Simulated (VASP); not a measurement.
A run of VASP 6.6.1:

Contents of INCAR:

```
SYSTEM = Al
  ALGO = Normal
  EDIFF = 1E-7
  EDIFFG = -0.01
  ENCUT = 450
  GGA = PE
  GGA_COMPAT = .FALSE.
  IBRION = 2
  ISIF = 2
  ISMEAR = -1
  LASPH = .TRUE.
  LCHARG = .FALSE.
  LREAL = .FALSE.
  LWAVE = .FALSE.
  NELM = 120
  NELMDL = -8
  NELMIN = 4
  NSW = 80
  PREC = Accurate
  SIGMA = 0.1
```

KPOINTS

```
k-points
0
G
  8 8 1
  0 0 0
```

The input POSCAR:

```
Al
1.0
    2.8567110000      0.0000000000      0.0000000000
    0.0000000000      2.8567110000      0.0000000000
    0.0000000000      0.0000000000     23.1200000000
Al
7
Direct
    0.0000000000      0.0000000000      0.2378893000
    0.5000000000      0.5000000000      0.3252595000
    0.0000000000      0.0000000000      0.4126298000
    0.5000000000      0.5000000000      0.5000000000
    0.0000000000      0.0000000000      0.5873702000
    0.5000000000      0.5000000000      0.6747405000
    0.0000000000      0.0000000000      0.7621107000
```

Potentials or basis: VASP PAW PBE potentials, release 64 (Al).

The run is started by

```bash
$ cat potpaw_PBE.64/Al/POTCAR > POTCAR
$ mpirun -np 1 vasp_std > vasp.out
```

Hardware: 1 thread of Oxide Virtual Turin-like Processor (shared host).

Estimate the wall time of this run.

It took 2.6 min on 1 thread of Oxide Virtual Turin-like Processor (shared host), peak memory 0.21 GiB. Counts: scf iterations 56, k points 15, ion steps 6.
